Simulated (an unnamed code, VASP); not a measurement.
# Two plane-wave programs on InTe4

```
In Te
1.0
     4.38198    0.00000    0.00000
     0.00000    4.38198    0.00000
     0.00000    0.00000    8.85319
In Te
1 4
Direct
  0.50000 0.50000 0.50000
  0.50000 0.50000 0.86719
  0.50000 0.50000 0.13281
  0.00000 0.00000 0.15031
  0.00000 0.00000 0.84969
```

Alike in both runs: task single point; functional PBE; k mesh 4 × 4 × 2; occupations gaussian, width 0.1 eV; no spin polarisation.

```csv
,VASP,unnamed code
version,VASP 6.6.1,unnamed code
potentials or method,"VASP PAW PBE potentials, release 64 (In_d, Te)","scalar-relativistic, plane waves, PAW"
plane-wave cutoff (eV),520,420
valence electrons in the cell,37,77
```

VASP gave:

```
gap on the k mesh at the Fermi level (eV)                     : none
pressure (GPa)                                                : 12.4
traceless stress, the component that is largest in VASP (GPa) : 9.53
rms of the force components (eV/Å)                            : 2.822
```

Problem. Estimate the unnamed code's values.

Solution. gap on the k mesh at the Fermi level (eV): none; pressure (GPa): 12.2; traceless stress, the component that is largest in VASP (GPa): 9.53; rms of the force components (eV/Å): 2.790.

Atom by atom the forces differ by 0.035 eV/Å (rms over components). A gap of «none» marks a metal or a gap that the smearing closes. VASP's potentials hold 37 valence electrons a cell and the unnamed code's 77, so a difference there can come from the potentials and not from the codes.

Neither program's run includes spin-orbit coupling.

How long it took:

- unnamed code: 3 s of wall time on 1 thread of an Intel Xeon 6975P-C (Granite Rapids), started by `dft run input.yaml --threads 1 --pin off --max-ram 2560MiB --backend cpu --events-out ev --progress --plain --runs-dir out`.

Each run was timed once on a host shared with other jobs, which can slow it. A run may also have computed things that aren't shown. The unnamed code was a development build. These times show the scale of the cost.
